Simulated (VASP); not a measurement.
## CSO: phonons with PBEsol+D3(BJ)

CSO:

```xyz
3
Lattice="3.0011 1.7327 1.9263 -3.0011 1.7327 1.9263 0.0000 -3.4653 1.9263" Properties=species:S:1:pos:R:3 pbc="T T T"
C     0.0000    0.0000    4.6201
S     0.0000    0.0000    3.0593
O     0.0000    0.0000    5.7863
```

- Program: VASP 6.6.1
- Task: phonons
- Functional: PBEsol
- Dispersion: D3(BJ)
- Potentials or basis: VASP PAW PBE potentials, release 64 (C, S, O)
- Cutoff: 600 eV
- k mesh: 6 × 6 × 6
- Occupations: gaussian, width 0.01 eV
- Spin: no spin polarisation
- Dipole correction: no
- Further INCAR settings: ALGO = Normal; EDIFF = 1e-08; NBANDS = 15; IBRION = 6; POTIM = 0.015; NSW = 1

The highest phonon frequency at Γ, LO-TO splitting left out is 2074 cm⁻¹ and the dispersion energy per atom is -0.090 eV.

Phonon frequencies in cm⁻¹ (negative: imaginary):
```tsv
q point	frequencies
(0.000, 0.000, 0.000)	0 0 0 86 86 481 481 868 2074
```

Wall time 3.4 min on 1 thread of Intel Xeon 8481C, with other jobs on the host, peak memory 0.35 GiB.
